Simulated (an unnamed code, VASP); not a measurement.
**One calculation of Sn, two programs**

The input POSCAR:

```
Sn
1.0
   -2.7931334325      2.7931334325      1.6392845386
    2.7931334325     -2.7931334325      1.6392845386
    2.7931334325      2.7931334325     -1.6392845386
Sn
2
Direct
    0.7500000000      0.2500000000      0.5000000000
    0.0000000000      0.0000000000      0.0000000000
```

File INCAR.step1:

```
PREC     = Accurate       # precision mode
ENCUT    = 520            # plane-wave cutoff, eV
ISMEAR   = 0              # smearing method
SIGMA    = 0.15           # smearing width, eV
LREAL    = F              # projectors in reciprocal space
LASPH    = T              # aspherical terms in the spheres
NELM     = 60             # most SCF steps
NBANDS   = 21             # bands
GGA      = PE             # functional
ALGO     = Normal         # electronic algorithm
EDIFF    = 1E-4           # SCF threshold, eV
LWAVE    = T              # write WAVECAR
LCHARG   = F              # write CHGCAR
```

File INCAR.step2:

```
PREC     = Accurate       # precision mode
ENCUT    = 520            # plane-wave cutoff, eV
EDIFF    = 1E-6           # SCF threshold, eV
ISMEAR   = 0              # smearing method
SIGMA    = 0.15           # smearing width, eV
LREAL    = F              # projectors in reciprocal space
LASPH    = T              # aspherical terms in the spheres
NELM     = 60             # most SCF steps
ALGO     = Normal         # electronic algorithm
ISIF     = 2              # what is computed and relaxed
LWAVE    = F              # write WAVECAR
LCHARG   = T              # write CHGCAR
METAGGA  = R2SCAN         # meta-GGA
LMIXTAU  = T            
LELF     = T              # ELF
LVHAR    = T            
NBANDS   = 21             # bands
ISTART   = 1
```

KPOINTS

```
Automatic mesh
0
Gamma
  16 16 16
```

Input for the unnamed code:

```yaml
crystal:
  lattice:
    - [-2.7931334325, 2.7931334325, 1.6392845386]
    - [2.7931334325, -2.7931334325, 1.6392845386]
    - [2.7931334325, 2.7931334325, -1.6392845386]
  atoms:
    - { symbol: Sn, position: [0.75, 0.25, 0.5] }
    - { symbol: Sn, position: [0.0, 0.0, 0.0] }
basis:
  ecutwfc: 500
kpoints:
  mp_grid: { grid: [16, 16, 16] }
hamiltonian:
  xc: r2scan
scf:
  occupations: { method: gaussian, width: 0.15 }
output:
  forces: true
  stress: true
  eigenvalues: true
  write_density: true
  write_potential: true
  elf: true
  volumetric_format: npy
```

Change from the starting cell: strain -0.050 along x and y, +0.025 along z, atoms carried along.

Alike in both runs: task single point; functional r2SCAN; k mesh 16 × 16 × 16; occupations gaussian, width 0.15 eV; no spin polarisation.

|  | VASP | unnamed code |
| --- | --- | --- |
| version | VASP 6.6.1 | unnamed code |
| potentials or method | VASP PAW PBE potentials, release 64 (Sn_d) | scalar-relativistic, plane waves, PAW |
| plane-wave cutoff (eV) | 520 | 500 |
| valence electrons in the cell | 28 | 28 |

The unnamed code gave:

```
gap on the k mesh at the Fermi level (eV)                     : none
pressure (GPa)                                                : 5.5
traceless stress, the component that is largest in VASP (GPa) : -3.52
```

Task: Estimate VASP's values.

Result: gap on the k mesh at the Fermi level (eV): none; pressure (GPa): 5.5; traceless stress, the component that is largest in VASP (GPa): -3.53.

VASP's potentials were made for PBE, not for r2SCAN. A gap of «none» marks a metal or a gap that the smearing closes. The functional is the same, so the differences come from potentials, cutoffs and numerics.

Run times:

- unnamed code: 48 s of wall time on 1 thread of an Arm Neoverse V1, started by `dft run input.yaml --threads 1 --pin off --max-ram 2560MiB --backend cpu --events-out ev --progress --plain --runs-dir out`.

Each run was timed once on a shared host, so it is rough. A time includes anything else that the run computed. The unnamed code was a development build. These times show the scale of the cost.
